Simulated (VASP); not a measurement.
# PbO (P4/nmm) in VASP: a series of runs

The runs below take PbO through single point, with PBE, r2SCAN.

Program: VASP 6.6.1. These are calculated values, not measurements. Logs are shortened: lines on timing, memory, paths and dates and some standing lists are left out, and cuts for length are marked.

### Step 1. The cell of the first run

It takes space group P4/nmm (No. 129, tetragonal). Conventional cell: a = 3.931 Å, b = 3.931 Å, c = 5.102 Å, α = 90.00°, β = 90.00°, γ = 90.00°. Pb (site symmetry 4mm) has 4 O at 2.30 Å within 3.0 Å. Within 3.0 Å of O (site symmetry -4m2) lie 4 Pb at 2.30 Å and 4 O at 2.78 Å.

### Step 2. Single point, PBE (epitaxial xy strain -1.2%)

INCAR

```
SYSTEM = PbO
ALGO = Normal
EDIFF = 1E-6
ENCUT = 520
GGA = PE
ISIF = 2
ISMEAR = -1
LASPH = .TRUE.
LCHARG = .TRUE.
LELF = .TRUE.
LREAL = .FALSE.
LVHAR = .TRUE.
LWAVE = .FALSE.
NBANDS = 28
NELM = 60
PREC = Accurate
SIGMA = 0.02
```

KPOINTS

```
k-points
0
G
  6 6 6
  0 0 0
```

POSCAR

```
PbO
1.0
    3.9306488567      0.0000000000      0.0000000000
    0.0000000000      3.9306488567      0.0000000000
    0.0000000000      0.0000000000      5.1020935436
Pb O
2 2
Direct
    0.0000000000      0.5000000000      0.2357271360
    0.5000000000      0.0000000000      0.7642728640
    0.0000000000      0.0000000000      0.0000000000
    0.5000000000      0.5000000000      0.0000000000
```

Potentials or basis: VASP PAW PBE potentials, release 64 (Pb_d, O).

Command:

```sh
$ cat potpaw_PBE.64/Pb_d/POTCAR potpaw_PBE.64/O/POTCAR > POTCAR
$ mpirun -np 1 vasp_std > vasp.out
```

OUTCAR:

```text
SYSTEM = PbO
   EDIFF = 1E-6
   ENCUT = 520
   GGA = PE
   ISIF = 2
   ISMEAR = -1
   LASPH = .TRUE.
   LREAL = .FALSE.
   NELM = 60
   PREC = Accurate

 ion  position               nearest neighbor table
   1  0.000  0.500  0.236-   3 2.30   4 2.30   3 2.30   4 2.30   2 3.68   2 3.68   2 3.68   2 3.68
                             2 3.87   2 3.87   2 3.87   2 3.87
   2  0.500  0.000  0.764-   3 2.30   4 2.30   4 2.30   3 2.30   1 3.68   1 3.68   1 3.68   1 3.68
                             1 3.87   1 3.87   1 3.87   1 3.87
   3  0.000  0.000  0.000-   1 2.30   2 2.30   1 2.30   2 2.30
   4  0.500  0.500  0.000-   1 2.30   2 2.30   2 2.30   1 2.30

  LATTYP: Found a simple tetragonal cell.
 ALAT       =     3.9306488567
 C/A-ratio  =     1.2980283230

  Lattice vectors:

 A1 = (   3.9306488567,   0.0000000000,   0.0000000000)
 A2 = (   0.0000000000,   3.9306488567,   0.0000000000)
 A3 = (   0.0000000000,   0.0000000000,   5.1020935436)

Analysis of symmetry for initial positions (statically):
=====================================================================
 Subroutine PRICEL returns:
 Original cell was already a primitive cell.

 Routine SETGRP: Setting up the symmetry group for a
 simple tetragonal supercell.

 Subroutine GETGRP returns: Found 16 space group operations
 (whereof  8 operations were pure point group operations)
 out of a pool of 16 trial point group operations.

The static configuration has the point symmetry D_2d.
 The point group associated with its full space group is D_4h.

Analysis of symmetry for dynamics (positions and initial velocities):
=====================================================================
 Subroutine PRICEL returns:
 Original cell was already a primitive cell.

 Routine SETGRP: Setting up the symmetry group for a
 simple tetragonal supercell.

 Subroutine GETGRP returns: Found 16 space group operations
 (whereof  8 operations were pure point group operations)
 out of a pool of 16 trial point group operations.

The dynamic configuration has the point symmetry D_2d.
 The point group associated with its full space group is D_4h.

 Subroutine INISYM returns: Found 16 space group operations
 (whereof  8 operations are pure point group operations),
 and found     1 'primitive' translations

----------------------------------------------------------------------------------------

                                     Primitive cell

  volume of cell :      78.8273

  direct lattice vectors                    reciprocal lattice vectors
[... 91 lines left out ...]
   EDIFF  = 0.1E-05   stopping-criterion for ELM
   LREAL  =      F    real-space projection
   EDIFFG = 0.1E-04   stopping-criterion for IOM
   NSW    =      0    number of steps for IOM
   IBRION =     -1    ionic relax: 0-MD 1-quasi-New 2-CG
   NFREE  =      0    steps in history (QN), initial steepest desc. (CG)
   ISIF   =      2    stress and relaxation
   ISYM   =      2    0-nonsym 1-usesym 2-fastsym
   POTIM  = 0.5000    time-step for ionic-motion
   TEBEG  =    0.0;   TEEND  =   0.0 temperature during run
   PSTRESS=    0.0 pullay stress
   NELECT =      40.0000    total number of electrons
   NUPDOWN=      -1.0000    fix difference up-down
   EMIN   =  10.00;   EMAX   =-10.00  energy-range for DOS
   EFERMI =   0.00;   METHOD = LEGACY
   ISMEAR =    -1;   SIGMA  =   0.02  broadening in eV -4-tet -1-fermi 0-gaus
   EFERMI_NEDOS =   21; number of points for ismear=-14 and -15
   IALGO  =     38    algorithm
   IMIX   =      4    mixing-type and parameters
     AMIX     =   0.40;   BMIX     =  1.00
     AMIX_MAG =   1.60;   BMIX_MAG =  1.00
  volume/ion in A,a.u.               =      19.71       132.99
  Fermi-wavevector in a.u.,A,eV,Ry     =   1.305778  2.467562 23.198681  1.705055
  Thomas-Fermi vector in A             =   2.436624
   LORBIT       =      0    0 simple, 1 ext, 2 COOP (PROOUT), +10 PAW based schemes
   GGA     = PE    functional components
   LHFCALC =     F    Hartree Fock is set to
   AEXX    =    0.0000 exact exchange contribution
   IVDW    =     0    specifies the selected vdW correction
   LEPSILON=     F    determine dielectric tensor
   LRPA    =     F    only Hartree local field effects (RPA)
 non-spin polarized calculation
  energy-cutoff  :      520.00
  volume of cell :       78.83
 maximum number of plane-waves:      2162
 NGX is ok and might be reduce to    30

 number of electron      39.9999998 magnetization

 Free energy of the ion-electron system (eV)
  ---------------------------------------------------
  ext. energy  EPLUGINS =         0.00000000
  ---------------------------------------------------
  free energy    TOTEN  =       -21.38200328 eV

  energy without entropy =      -21.38200328  energy(sigma->0) =      -21.38200328

 E-fermi :   5.7557     XC(G=0):  -9.8656

 val. band max:        5.3307382104   @ k =   0.0000   0.0000   0.0000
 cond. band min:       6.4798290310   @ k =   0.5000   0.5000   0.0000
 fundamental gap:      1.1490908206
 Fermi energy:         5.7557132651

 k-point     1 :       0.0000    0.0000    0.0000
  band No.  band energies     occupation
      1     -13.2925      2.00000
      2     -12.6750      2.00000
      3     -10.7844      2.00000
      4     -10.7844      2.00000
      5     -10.7242      2.00000
      6     -10.7162      2.00000
[... 733 lines left out ...]
     27      14.9514      0.00000
     28      14.9514      0.00000

 [... further k-points ...]

------------------------ aborting loop because EDIFF is reached ----------------------------------------

  FORCE on cell =-STRESS in cart. coord.  units (eV):
  Direction    XX          YY          ZZ          XY          YZ          ZX
  --------------------------------------------------------------------------------------
  -------------------------------------------------------------------------------------
  Total        3.1676708      3.1676708      1.9912194      0.0000000     -0.0000000      0.0000000
  in kB       64.3833704     64.3833704     40.4718254      0.0000000     -0.0000000      0.0000000
  external PRESSURE =      56.4128554 kB  Pullay stress =       0.0000000 kB

 VOLUME and BASIS-vectors are now :
 -----------------------------------------------------------------------------
  energy-cutoff  :      520.00
  volume of cell :       78.83
      direct lattice vectors                 reciprocal lattice vectors
     3.930648857  0.000000000  0.000000000     0.254410922  0.000000000  0.000000000
     0.000000000  3.930648857  0.000000000     0.000000000  0.254410922  0.000000000
     0.000000000  0.000000000  5.102093544     0.000000000  0.000000000  0.195997974

 POSITION                                       TOTAL-FORCE (eV/Angst)
 -----------------------------------------------------------------------------------
      0.00000      1.96532      1.20270        -0.000000      0.000000      0.425820
      1.96532      0.00000      3.89939         0.000000      0.000000     -0.425820
      0.00000      0.00000      0.00000        -0.000000     -0.000000     -0.000000
      1.96532      1.96532      0.00000        -0.000000      0.000000     -0.000000
 -----------------------------------------------------------------------------------
    total drift:                                0.000000      0.000000     -0.000000

  FREE ENERGIE OF THE ION-ELECTRON SYSTEM (eV)
  ---------------------------------------------------
  free  energy   TOTEN  =       -21.3820032820 eV

  energy  without entropy=      -21.3820032820  energy(sigma->0) =      -21.38200328
```

Run time: 83 s. Hardware: 1 thread of Intel Xeon Platinum 8259CL at 2.50GHz (Skylake/Cascade Lake), shared host; peak memory 0.22 GiB.

Results:

- Free energy: -21.3820 eV
- Pressure: 5.6 GPa
- Largest force: 0.426 eV/Å
- Band gap on the k mesh: 1.15 eV (least direct gap 2.25 eV)

Forces on the atoms (eV/Å):
```
Pb   0.000  0.000  0.426
Pb   0.000  0.000 -0.426
O    0.000  0.000  0.000
O    0.000  0.000  0.000
```

Levels at points of the mesh, in eV from the valence-band top:
```csv
k point,band 17,band 18,band 19,band 20,band 21,band 22,band 23,band 24
"(0.00, 0.00, 0.00)",-1.84,-1.72,-1.72,0.00,2.36,5.36,5.67,5.67
"(0.50, 0.00, 0.00)",-3.10,-3.10,-1.81,-1.81,3.29,3.29,6.56,6.56
"(0.50, 0.50, 0.00)",-1.81,-1.81,-1.10,-1.10,1.15,1.15,5.16,5.16
"(0.00, 0.00, 0.50)",-1.87,-1.74,-1.74,-1.19,2.07,4.04,4.04,4.40
"(0.50, 0.00, 0.50)",-3.08,-3.08,-1.14,-1.14,2.97,2.97,6.40,6.40
"(0.50, 0.50, 0.50)",-2.33,-2.33,-1.10,-1.10,3.34,3.34,4.58,4.58
```

Caveat: the cell differs from its parent crystal (epitaxial xy strain -1.2%); the cell stands under pressure; spin-orbit coupling is left out, which moves the levels of the heavy elements. A k mesh can miss the band edges.

### Step 3. Single point, r2SCAN (epitaxial xy strain -1.2%)

POSCAR is that of step 2.

INCAR.step1

```
SYSTEM = PbO
PREC = Accurate ; ENCUT = 520
ISMEAR = 0 ; SIGMA = 0.01
LREAL = .FALSE. ; LASPH = .TRUE.
NELM = 60 ; NBANDS = 28
GGA = PE ; ALGO = Normal
EDIFF = 1E-4 ; LWAVE = .TRUE.
LCHARG = .FALSE.
```

INCAR.step2

```
SYSTEM = PbO
PREC = Accurate ; ENCUT = 520
EDIFF = 1E-6 ; ISMEAR = 0
SIGMA = 0.01 ; LREAL = .FALSE.
LASPH = .TRUE. ; NELM = 60
ALGO = Normal ; ISIF = 2
LWAVE = .FALSE. ; LCHARG = .FALSE.
METAGGA = R2SCAN ; LMIXTAU = .TRUE.
NBANDS = 28 ; ISTART = 1
```

KPOINTS

```
regular mesh
0
G
  6 6 6
  0 0 0
```

Potentials or basis: VASP PAW PBE potentials, release 64 (Pb_d, O).

Command:

```sh
$ cat potpaw_PBE.64/Pb_d/POTCAR potpaw_PBE.64/O/POTCAR > POTCAR
$ cp INCAR.step1 INCAR
$ mpirun -np 1 vasp_std > vasp.out
$ cp INCAR.step2 INCAR
$ mpirun -np 1 vasp_std > vasp.out
```

Run time: 4.3 min. Hardware: 1 thread of Intel Xeon Platinum 8259CL at 2.50GHz (Skylake/Cascade Lake), shared host; peak memory 0.24 GiB.

Results (log left out):

* Free energy: -129.4836 eV
* Pressure: 2.8 GPa
* Largest force: 0.101 eV/Å
* Band gap on the k mesh: 1.45 eV (least direct gap 2.66 eV)

Forces on the atoms (eV/Å):
```
Pb   0.000  0.000  0.101
Pb   0.000  0.000 -0.101
O    0.000  0.000  0.000
O    0.000  0.000  0.000
```

Stress tensor (GPa, compression positive):
```
3.36 0.00 0.00
0.00 3.36 0.00
0.00 0.00 1.65
```

Levels at points of the mesh, in eV from the valence-band top:
| k point | band 18 | band 19 | band 20 | band 21 | band 22 | band 23 |
| --- | --- | --- | --- | --- | --- | --- |
| (0.00, 0.00, 0.00) | -1.85 | -1.85 | 0.00 | 2.77 | 5.73 | 6.07 |
| (0.50, 0.00, 0.00) | -3.25 | -1.90 | -1.90 | 3.64 | 3.64 | 7.02 |
| (0.50, 0.50, 0.00) | -1.92 | -1.21 | -1.21 | 1.45 | 1.45 | 5.54 |
| (0.00, 0.00, 0.50) | -1.88 | -1.88 | -1.27 | 2.42 | 4.39 | 4.39 |
| (0.50, 0.00, 0.50) | -3.22 | -1.23 | -1.23 | 3.27 | 3.27 | 6.83 |
| (0.50, 0.50, 0.50) | -2.44 | -1.22 | -1.22 | 3.67 | 3.67 | 5.01 |

Caveat: the cell differs from its parent crystal (epitaxial xy strain -1.2%); the PAW data sets were made with another functional, which shifts forces and pressure a little; spin-orbit coupling is left out, which moves the levels of the heavy elements. A k mesh can miss the band edges.

### Step 4. Single point, r2SCAN (uniaxial z strain +4.2%)

POSCAR

```
PbO
1.0
    3.9804039055      0.0000000000      0.0000000000
    0.0000000000      3.9804039055      0.0000000000
    0.0000000000      0.0000000000      5.2104512555
Pb O
2 2
Direct
    0.0000000000      0.5000000000      0.2281265129
    0.5000000000      0.0000000000      0.7718734871
    0.0000000000      0.0000000000      0.0000000000
    0.5000000000      0.5000000000      0.0000000000
```

INCAR.step1

```
SYSTEM = PbO
ALGO = Normal
EDIFF = 1E-4
ENCUT = 520
GGA = PE
ISMEAR = 0
LASPH = .True.
LCHARG = .False.
LREAL = .False.
LWAVE = .True.
NBANDS = 28
NELM = 80
PREC = Accurate
SIGMA = 0.01
```

INCAR.step2

```
SYSTEM = PbO
ALGO = Normal
EDIFF = 1E-7
ENCUT = 520
ISIF = 2
ISMEAR = 0
ISTART = 1
LASPH = .True.
LCHARG = .False.
LMIXTAU = .True.
LREAL = .False.
LWAVE = .False.
METAGGA = R2SCAN
NBANDS = 28
NELM = 80
PREC = Accurate
SIGMA = 0.01
```

KPOINTS

```
k-points
0
Gamma
  6 6 6
  0 0 0
```

Command:

```sh
$ cat potpaw_PBE.64/Pb_d/POTCAR potpaw_PBE.64/O/POTCAR > POTCAR
$ cp INCAR.step1 INCAR
$ mpirun -np 1 vasp_std > vasp.out
$ cp INCAR.step2 INCAR
$ mpirun -np 1 vasp_std > vasp.out
```

Wall time 6.1 min (1 thread of Intel Xeon Platinum 8259CL at 2.50GHz (Skylake/Cascade Lake), shared host); peak memory 0.24 GiB.

Results (log left out):

- Free energy: -129.5187 eV
- Pressure: 0.9 GPa
- Largest force: 0.098 eV/Å
- Band gap on the k mesh: 1.71 eV (least direct gap 2.60 eV)

Forces in eV/Å, atoms in the order of the input:
```
Pb   0.000  0.000  0.098
Pb   0.000  0.000 -0.098
O    0.000  0.000  0.000
O    0.000  0.000  0.000
```

Stress tensor (GPa, compression positive):
```
1.02 0.00 0.00
0.00 1.02 0.00
0.00 0.00 0.71
```

Levels at points of the mesh, in eV from the valence-band top:
| k point | band 18 | band 19 | band 20 | band 21 | band 22 | band 23 |
| --- | --- | --- | --- | --- | --- | --- |
| (0.00, 0.00, 0.00) | -1.77 | -1.77 | 0.00 | 2.60 | 5.45 | 6.20 |
| (0.50, 0.00, 0.00) | -3.12 | -1.68 | -1.68 | 3.61 | 3.61 | 6.73 |
| (0.50, 0.50, 0.00) | -1.78 | -1.13 | -1.13 | 1.71 | 1.71 | 5.60 |
| (0.00, 0.00, 0.50) | -1.79 | -1.79 | -1.05 | 2.29 | 4.58 | 4.58 |
| (0.50, 0.00, 0.50) | -3.10 | -1.10 | -1.10 | 3.27 | 3.27 | 6.88 |
| (0.50, 0.50, 0.50) | -2.23 | -1.13 | -1.13 | 3.85 | 3.85 | 4.87 |

Caveat: the cell differs from its parent crystal (uniaxial z strain +4.2%); the PAW data sets were made with another functional, which shifts forces and pressure a little; spin-orbit coupling is left out, which moves the levels of the heavy elements. A k mesh can miss the band edges.

(Continued in part 2 of 2.)
